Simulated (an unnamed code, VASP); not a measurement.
## Two plane-wave programs on YbScAs2

File INCAR:

```
SYSTEM = YbScAs2
PREC = Accurate
ENCUT = 600
EDIFF = 1E-6
ISMEAR = -1
SIGMA = 0.0165
LREAL = .FALSE.
LASPH = .TRUE.
NELM = 200
ALGO = Normal
ISIF = 2
LWAVE = .FALSE.
LCHARG = .FALSE.
GGA = PE
NBANDS = 30
GGA_COMPAT = .FALSE.
LMAXMIX = 6
```

KPOINTS

```
Automatic mesh
0
G
  6 6 6
  0 0 0
```

File POSCAR:

```
YbScAs2
1.0
    3.8814190000      0.0000000000      0.0000000000
   -1.9407100000      3.3614100000      0.0000000000
   -1.9407100000      1.1204660000      6.9885460000
Sc Yb As
1 1 2
Direct
    0.0000000000      0.0000000000      0.0000000000
    0.5000000000      0.5000000000      0.5000000000
    0.1091000000      0.8909000000      0.3273000000
    0.8909000000      0.1091000000      0.6727000000
```

Input for the unnamed code:

```yaml
crystal:
  lattice:
    - [3.881419, 0.0, 0.0]
    - [-1.94071, 3.36141, 0.0]
    - [-1.94071, 1.120466, 6.988546]
  atoms:
    - { symbol: Sc, position: [0.0, 0.0, 0.0] }
    - { symbol: Yb, position: [0.5, 0.5, 0.5] }
    - { symbol: As, position: [0.1091, 0.8909, 0.3273] }
    - { symbol: As, position: [0.8909, 0.1091, 0.6727] }
kpoints:
  mp_grid: { grid: [6, 6, 6], shift: [0, 0, 0] }
  band_path:
    path:
      - [0.0, 0.0, 0.0]
      - [0.0, 0.0, 0.5]
      - [0.63239263, -0.31619632, 0.18380368]
      - [0.68380368, -0.36760737, -0.18380368]
      - [0.5, 0.0, 0.0]
      - [0.0, 0.0, 0.0]
      - [0.68380368, -0.34190184, -0.34190184]
      - [0.65809816, -0.34190184, 0.0]
      - [0.5, -0.5, 0.0]
      - [0.0, 0.0, 0.0]
    npoints: 6
magnetization:
  spin_polarized: false
scf:
  occupations: { method: fermi_dirac, width: 0.0165 }
  lower_state_search: "off"
  max_iter: 200
hamiltonian:
  pseudopotentials: { kind: paw }
  xc: pbe
basis:
  ecutwfc: 420
  fft_grid_basis: typed
output:
  forces: true
  stress: true
  eigenvalues: true
  bader: true
  populations: true
  elf: true
  write_potential: true
  volumetric_format: npy
  dos:
    e_range: [-12, 8]
    de: 0.05
    projected: { site_lists: { As: [As], Sc: [Sc], Yb: [Yb] } }
checkpoint:
  read: saved_state
```

Alike in both runs: task single point; functional PBE; k mesh 6 × 6 × 6; occupations fermi-dirac, width 0.0165 eV; no spin polarisation.

```csv
,VASP,unnamed code
version,VASP 6.6.1,unnamed code
potentials or method,"VASP PAW PBE potentials, release 64 (Sc_sv, Yb, As), cutoff 600 eV",PAW plane waves
valence electrons in the cell,45,65
```

```csv
,VASP,unnamed code,unnamed code less VASP
pressure (GPa),24.2,23.4,-0.79
"traceless stress, the component that is largest in VASP (GPa)",9.09,9.02,-0.073
rms of the force components (eV/Å),0.107,0.104,-0.0025
```

Atom by atom the forces differ by 0.003 eV/Å (rms over components). VASP's potentials hold 45 valence electrons a cell and the unnamed code's 65, so a difference there can come from the potentials and not from the codes. The unnamed code's warnings: structure snapped to symmetry.

Neither program's run includes spin-orbit coupling.
